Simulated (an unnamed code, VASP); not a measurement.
One calculation of GeN, two programs

INCAR

```
  ALGO = Normal
  EDIFF = 1E-7
  ENCUT = 520
  GGA = PE
  ISIF = 2
  ISMEAR = 0
  LASPH = T
  LCHARG = F
  LREAL = F
  LWAVE = F
  NBANDS = 48
  NELM = 100
  PREC = Accurate
  SIGMA = 0.1
```

KPOINTS

```
k-points
0
Gamma
  6 6 4
```

File POSCAR:

```
GeN
1.0
    2.0345613700     -3.4951696700      0.0000000000
    2.0345613700      3.4951696700      0.0000000000
    0.0000000000      0.0000000000      5.4544846200
Ge N
4 4
Direct
    0.6259108200      0.3740891800      0.7500000000
    0.3740891800      0.6259108200      0.2500000000
    0.3448644700      0.3448644700      0.5000000000
    0.6551355300      0.6551355300      0.0000000000
    0.4415112000      0.9056546700      0.8403431400
    0.5584888000      0.0943453300      0.3403431400
    0.9056546700      0.4415112000      0.1596568600
    0.0943453300      0.5584888000      0.6596568600
```

Input for the unnamed code:

```yaml
crystal:
  lattice:
    - [2.03456137, -3.49516967, 0.0]
    - [2.03456137, 3.49516967, 0.0]
    - [0.0, 0.0, 5.45448462]
  atoms:
    - { symbol: Ge, position: [0.62591082, 0.37408918, 0.75] }
    - { symbol: Ge, position: [0.37408918, 0.62591082, 0.25] }
    - { symbol: Ge, position: [0.34486447, 0.34486447, 0.5] }
    - { symbol: Ge, position: [0.65513553, 0.65513553, 0.0] }
    - { symbol: "N", position: [0.4415112, 0.90565467, 0.84034314] }
    - { symbol: "N", position: [0.5584888, 0.09434533, 0.34034314] }
    - { symbol: "N", position: [0.90565467, 0.4415112, 0.15965686] }
    - { symbol: "N", position: [0.09434533, 0.5584888, 0.65965686] }
basis:
  ecutwfc: 420
kpoints:
  mp_grid: { grid: [6, 6, 4] }
hamiltonian:
  xc: pbe
scf:
  occupations: { method: gaussian, width: 0.1 }
  lower_state_search: "off"
output:
  forces: true
  stress: true
  eigenvalues: true
```

Alike in both runs: task single point; functional PBE; k mesh 6 × 6 × 4; occupations gaussian, width 0.1 eV; no spin polarisation.

```csv
,VASP,unnamed code
version,VASP 6.6.1,unnamed code
potentials or method,"VASP PAW PBE potentials, release 64 (Ge_d, N)","scalar-relativistic, plane waves, PAW"
plane-wave cutoff (eV),520,420
valence electrons in the cell,76,76
```

VASP gave:

| Quantity | Value |
| --- | --- |
| gap on the k mesh at the Fermi level (eV) | none |
| rms of the force components (eV/Å) | 8.465 |

Task: What did the unnamed code give for the same quantities?

Result: gap on the k mesh at the Fermi level (eV): none; rms of the force components (eV/Å): 7.665.

Atom by atom the forces differ by 0.831 eV/Å (rms over components). A gap of «none» marks a metal or a gap that the smearing closes. With one functional, cell and mesh, what is left measures potentials, basis and numerics.

Time and hardware:

- unnamed code: 14 s of wall time on 1 thread of an Arm Neoverse V1, started by `dft run input.yaml --threads 1 --pin off --max-ram 2560MiB --backend cpu --events-out ev --progress --plain --runs-dir out`.

Each run was timed once on a shared host, so it is rough. A run may also have computed things that aren't shown. The unnamed code was a development build.
